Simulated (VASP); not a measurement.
# LiSn2 in VASP: further runs

Runs on LiSn2. Level: PBE. Tasks: single point, relaxation of cell and atoms.

Everything below comes from runs of VASP 6.6.1. Logs are shortened: lines on timing, memory, paths and dates and some standing lists are left out, and cuts for length are marked.

## 1. The cell of the first run

Symmetry: P2/c, No. 13, monoclinic system. Conventional cell: a = 4.978 Å, b = 3.195 Å, c = 9.955 Å, α = 90.00°, β = 110.76°, γ = 90.00°. Within 4.1 Å of Li (site symmetry 2) lie 12 Sn at 3.08 to 3.57 Å and 2 Li at 3.20 Å. Within 3.8 Å of Sn (site symmetry 1) lie 5 Sn at 2.92 to 3.20 Å and 6 Li at 3.08 to 3.57 Å.

## 2. Single point, PBE

Contents of INCAR:

```
ALGO     = Fast           # electronic algorithm
EDIFF    = 1E-6           # SCF threshold, eV
ENCUT    = 520            # plane-wave cutoff, eV
GGA      = PE             # functional
ISIF     = 2              # what is computed and relaxed
ISMEAR   = 0              # smearing method
LASPH    = T              # aspherical terms in the spheres
LCHARG   = T              # write CHGCAR
LELF     = T              # ELF
LREAL    = F              # projectors in reciprocal space
LVHAR    = T            
LWAVE    = F              # write WAVECAR
NBANDS   = 40             # bands
NELM     = 100            # most SCF steps
PREC     = Accurate       # precision mode
SIGMA    = 0.1            # smearing width, eV
```

Contents of KPOINTS:

```
k-points
0
Gamma
  4 6 2
```

Contents of POSCAR:

```
LiSn2
1.0
    4.9776334754      0.0000000000     -0.0287265652
    0.0000000000      3.1952184627      0.0000000000
   -3.4751433775      0.0000000000      9.3285294822
Li Sn
2 4
Direct
    0.5000000000      1.0027684166      0.7500000000
    0.5000000000     -0.0027684166      0.2500000000
    0.8218060678      0.4974907865      0.0891095619
    0.8218060678      0.5025092135      0.5891095619
    0.1781939322      0.5025092135      0.9108904381
    0.1781939322      0.4974907865      0.4108904381
```

Potentials or basis: VASP PAW PBE potentials, release 64 (Li_sv, Sn_d).

On the command line:

```bash
> cat potpaw_PBE.64/Li_sv/POTCAR potpaw_PBE.64/Sn_d/POTCAR > POTCAR
> mpirun -np 1 vasp_std > vasp.out
```

OUTCAR:

```text
EDIFF = 1E-6
   ENCUT = 520
   GGA = PE
   ISIF = 2
   ISMEAR = 0
   LASPH = T
   LREAL = F
   NELM = 100
   PREC = Accurate

 ion  position               nearest neighbor table
   1  0.500  0.003  0.750-   4 3.08   5 3.08   4 3.08   5 3.08
   2  0.500  0.997  0.250-   3 3.08   6 3.08   3 3.08   6 3.08
   3  0.822  0.497  0.089-   5 2.92   6 3.06   5 3.06   2 3.08   2 3.08
   4  0.822  0.503  0.589-   6 2.92   5 3.06   6 3.06   1 3.08   1 3.08
   5  0.178  0.503  0.911-   3 2.92   4 3.06   3 3.06   1 3.08   1 3.08
   6  0.178  0.497  0.411-   4 2.92   3 3.06   4 3.06   2 3.08   2 3.08

  LATTYP: Found a simple monoclinic cell.
 ALAT       =     4.9777163671
 B/A-ratio  =     0.6419044853
 C/A-ratio  =     1.8925130825
 COS(beta)  =    -0.1537935366

  Lattice vectors:

 A1 = (   4.9776334754,   0.0000000000,  -0.0287265652)
 A2 = (   0.0000000000,  -3.1952184627,   0.0000000000)
 A3 = (  -1.5024900979,   0.0000000000,  -9.2998029170)

Analysis of symmetry for initial positions (statically):
=====================================================================
 Subroutine PRICEL returns:
 Original cell was already a primitive cell.

 Routine SETGRP: Setting up the symmetry group for a
 simple monoclinic supercell.

 Subroutine GETGRP returns: Found  4 space group operations
 (whereof  2 operations were pure point group operations)
 out of a pool of  4 trial point group operations.

The static configuration has the point symmetry S_2 .
 The point group associated with its full space group is C_2h.

Analysis of symmetry for dynamics (positions and initial velocities):
=====================================================================
 Subroutine PRICEL returns:
 Original cell was already a primitive cell.

 Routine SETGRP: Setting up the symmetry group for a
 simple monoclinic supercell.

 Subroutine GETGRP returns: Found  4 space group operations
 (whereof  2 operations were pure point group operations)
 out of a pool of  4 trial point group operations.

The dynamic configuration has the point symmetry S_2 .
 The point group associated with its full space group is C_2h.

 Subroutine INISYM returns: Found  4 space group operations
 (whereof  2 operations are pure point group operations),
 and found     1 'primitive' translations

----------------------------------------------------------------------------------------

                                     Primitive cell

  volume of cell :     148.0478

  direct lattice vectors                    reciprocal lattice vectors
     4.977633475  0.000000000 -0.028726565     0.201331526  0.000000000  0.075001737
     0.000000000  3.195218463  0.000000000     0.000000000  0.312967646  0.000000000
    -3.475143377  0.000000000  9.328529482     0.000619987  0.000000000  0.107428994

  length of vectors
     4.977716367  3.195218463  9.954802047     0.214847955  0.312967646  0.107430783

  position of ions in fractional coordinates (direct lattice)
     0.500000000  0.002768417  0.750000000
     0.500000000  0.997231583  0.250000000
     0.821806068  0.497490787  0.089109562
     0.821806068  0.502509213  0.589109562
     0.178193932  0.502509213  0.910890438
     0.178193932  0.497490787  0.410890438

  ion indices of the primitive-cell ions
   primitive index   ion index
                 1           1
                 2           2
                 3           3
                 4           4
                 5           5
                 6           6

----------------------------------------------------------------------------------------

 KPOINTS: k-points

Automatic generation of k-mesh.
 Grid dimensions read from file:
 generate k-points for:    4    6    2

 Generating k-lattice:

  Cartesian coordinates                     Fractional coordinates (reciprocal lattice)
     0.050332881  0.000000000  0.018750434     0.250000000  0.000000000  0.000000000
     0.000000000  0.052161274  0.000000000     0.000000000  0.166666667  0.000000000
     0.000309993  0.000000000  0.053714497     0.000000000  0.000000000  0.500000000

  Length of vectors
     0.053711989  0.052161274  0.053715392

  Shift w.r.t. Gamma in fractional coordinates (k-lattice)
     0.000000000  0.000000000  0.000000000

 Subroutine IBZKPT returns following result:
 ===========================================

 Found     24 irreducible k-points:

 Following reciprocal coordinates:
            Coordinates               Weight
  0.000000  0.000000  0.000000      1.000000
  0.250000  0.000000  0.000000      2.000000
  0.500000  0.000000  0.000000      1.000000
  0.000000  0.166667  0.000000      2.000000
  0.250000  0.166667  0.000000      4.000000
  0.500000  0.166667  0.000000      2.000000
[... 16 lines left out ...]
  0.250000  0.500000  0.500000      2.000000
  0.500000  0.500000  0.500000      1.000000
   k-points           NKPTS =     24   k-points in BZ     NKDIM =     24   number of bands    NBANDS=     40
   number of dos      NEDOS =    301   number of ions     NIONS =      6
   total plane-waves  NPLWV =  76800
   dimension x,y,z NGX =    40 NGY =   24 NGZ =   80
   dimension x,y,z NGXF=    80 NGYF=   48 NGZF=  160
   ions per type =               2   4
   NGX,Y,Z   is equivalent  to a cutoff of  13.36, 12.49, 13.36 a.u.
   NGXF,Y,Z  is equivalent  to a cutoff of  26.72, 24.97, 26.72 a.u.
 SYSTEM =  unknown system
   PREC   = accura    normal or accurate (medium, high low for compatibility)
   ISTART =      0    job   : 0-new  1-cont  2-samecut
   ICHARG =      2    charge: 1-file 2-atom 10-const
   ISPIN  =      1    spin polarized calculation?
   LNONCOLLINEAR =      F non collinear calculations
   LSORBIT =      F    spin-orbit coupling
   LASPH  =      T    aspherical Exc in radial PAW
   ENCUT  =  520.0 eV  38.22 Ry    6.18 a.u.   9.26  5.94 18.51*2*pi/ulx,y,z
   NELM   =    100;   NELMIN=  2; NELMDL= -5     # of ELM steps
   EDIFF  = 0.1E-05   stopping-criterion for ELM
   LREAL  =      F    real-space projection
   EDIFFG = 0.1E-04   stopping-criterion for IOM
   NSW    =      0    number of steps for IOM
   IBRION =     -1    ionic relax: 0-MD 1-quasi-New 2-CG
   NFREE  =      0    steps in history (QN), initial steepest desc. (CG)
   ISIF   =      2    stress and relaxation
   ISYM   =      2    0-nonsym 1-usesym 2-fastsym
   POTIM  = 0.5000    time-step for ionic-motion
   TEBEG  =    0.0;   TEEND  =   0.0 temperature during run
   PSTRESS=    0.0 pullay stress
   NELECT =      62.0000    total number of electrons
   NUPDOWN=      -1.0000    fix difference up-down
   EMIN   =  10.00;   EMAX   =-10.00  energy-range for DOS
   EFERMI =   0.00;   METHOD = LEGACY
   ISMEAR =     0;   SIGMA  =   0.10  broadening in eV -4-tet -1-fermi 0-gaus
   EFERMI_NEDOS =   21; number of points for ismear=-14 and -15
   IALGO  =     68    algorithm
   IMIX   =      4    mixing-type and parameters
     AMIX     =   0.40;   BMIX     =  1.00
     AMIX_MAG =   1.60;   BMIX_MAG =  1.00
  volume/ion in A,a.u.               =      24.67       166.51
  Fermi-wavevector in a.u.,A,eV,Ry     =   1.224818  2.314570 20.411162  1.500178
  Thomas-Fermi vector in A             =   2.359878
   LORBIT       =      0    0 simple, 1 ext, 2 COOP (PROOUT), +10 PAW based schemes
   GGA     = PE    functional components
   LHFCALC =     F    Hartree Fock is set to
   AEXX    =    0.0000 exact exchange contribution
   IVDW    =     0    specifies the selected vdW correction
   LEPSILON=     F    determine dielectric tensor
   LRPA    =     F    only Hartree local field effects (RPA)
 non-spin polarized calculation
 RMM-DIIS sequential band-by-band and
 Gauss-broadening in eV      SIGMA  =   0.10
  energy-cutoff  :      520.00
  volume of cell :      148.05
 maximum number of plane-waves:      4014
 NGX is ok and might be reduce to    40
   NGX = 19   NGY = 11   NGZ = 37

 number of electron      62.0000014 magnetization

 Free energy of the ion-electron system (eV)
  ---------------------------------------------------
  ext. energy  EPLUGINS =         0.00000000
  ---------------------------------------------------
  free energy    TOTEN  =       -20.33428184 eV

  energy without entropy =      -20.32962110  energy(sigma->0) =      -20.33195147

 E-fermi :   6.1809     XC(G=0):  -9.4310

 val. band max:        6.1528775519   @ k =   0.5000   0.3333   0.0000
 cond. band min:       6.3360148269   @ k =   0.0000   0.0000   0.0000
 fundamental gap:      0.1831372750
 Fermi energy:         6.1809391541

 k-point     1 :       0.0000    0.0000    0.0000
  band No.  band energies     occupation
      1     -41.1812      2.00000
      2     -41.1812      2.00000
      3     -15.3641      2.00000
      4     -15.3525      2.00000
      5     -15.3364      2.00000
      6     -15.3283      2.00000
[... 32 lines left out ...]
     39      12.2291      0.00000
     40      12.7114      0.00000

 k-point     2 :       0.2500    0.0000    0.0000
  band No.  band energies     occupation
      1     -41.1812      2.00000
      2     -41.1812      2.00000
      3     -15.3576      2.00000
      4     -15.3564      2.00000
      5     -15.3457      2.00000
      6     -15.3412      2.00000
[... 32 lines left out ...]
     39      11.8913      0.00000
     40      12.6516      0.00000

 k-point     3 :       0.5000    0.0000    0.0000
  band No.  band energies     occupation
      1     -41.1812      2.00000
      2     -41.1812      2.00000
      3     -15.3551      2.00000
      4     -15.3524      2.00000
      5     -15.3470      2.00000
      6     -15.3363      2.00000
[... 853 lines left out ...]
  band No.  band energies     occupation
      1     -41.1777      2.00000
      2     -41.1777      2.00000
      3     -15.3498      2.00000
      4     -15.3082      2.00000
      5     -15.2639      2.00000
      6     -15.2609      2.00000
[... 32 lines left out ...]
     39      10.0228      0.00000
     40      10.4704      0.00000

 k-point    24 :       0.5000    0.5000    0.5000
  band No.  band energies     occupation
      1     -41.1777      2.00000
      2     -41.1777      2.00000
      3     -15.3204      2.00000
      4     -15.3204      2.00000
      5     -15.2661      2.00000
      6     -15.2661      2.00000
[... 32 lines left out ...]
     39      10.1080      0.00000
     40      10.1080      0.00000

------------------------ aborting loop because EDIFF is reached ----------------------------------------

  FORCE on cell =-STRESS in cart. coord.  units (eV):
  Direction    XX          YY          ZZ          XY          YZ          ZX
  --------------------------------------------------------------------------------------
  -------------------------------------------------------------------------------------
  Total       -0.1434865      0.0749912     -0.1463806      0.0000000      0.0000000     -0.0078899
  in kB       -1.5528152      0.8115565     -1.5841350      0.0000000      0.0000000     -0.0853850
  external PRESSURE =      -0.7751312 kB  Pullay stress =       0.0000000 kB

 VOLUME and BASIS-vectors are now :
 -----------------------------------------------------------------------------
  energy-cutoff  :      520.00
  volume of cell :      148.05
      direct lattice vectors                 reciprocal lattice vectors
     4.977633475  0.000000000 -0.028726565     0.201331526  0.000000000  0.075001737
     0.000000000  3.195218463  0.000000000     0.000000000  0.312967646  0.000000000
    -3.475143377  0.000000000  9.328529482     0.000619987  0.000000000  0.107428994

 POSITION                                       TOTAL-FORCE (eV/Angst)
 -----------------------------------------------------------------------------------
     -0.11754      0.00885      6.98203        -0.000000     -0.000703      0.000000
      1.62003      3.18637      2.31777        -0.000000      0.000703     -0.000000
      3.78098      1.58959      0.80765        -0.001837      0.001342      0.000403
      2.04341      1.60563      5.47192        -0.001837     -0.001342      0.000403
     -2.27849      1.60563      8.49215         0.001837     -0.001342     -0.000403
     -0.54092      1.58959      3.82788         0.001837      0.001342     -0.000403
 -----------------------------------------------------------------------------------
    total drift:                               -0.000000      0.000000      0.000000

  FREE ENERGIE OF THE ION-ELECTRON SYSTEM (eV)
  ---------------------------------------------------
  free  energy   TOTEN  =       -20.3342818445 eV

  energy  without entropy=      -20.3296210969  energy(sigma->0) =      -20.33195147
```

It took 10 min on 1 thread of Intel Xeon Platinum 8488C (Sapphire Rapids), shared host; peak memory 0.31 GiB.

What came out:

* Free energy: -20.3343 eV
* Band gap on the k mesh: zero (bands 31 and 32 overlap by 4.33 eV)

Forces on the atoms (eV/Å):
```
Li   0.000 -0.001  0.000
Li   0.000  0.001  0.000
Sn  -0.002  0.001  0.000
Sn  -0.002 -0.001  0.000
Sn   0.002 -0.001  0.000
Sn   0.002  0.001  0.000
```

Caveat: the cutoff is under 1.25 times the usual one of these potentials, so pressure, stress and relaxed cells hold a basis-set (Pulay) error; spin-orbit coupling is left out, which moves the levels of the heavy elements.

(Part 1 of 3 ends here.)
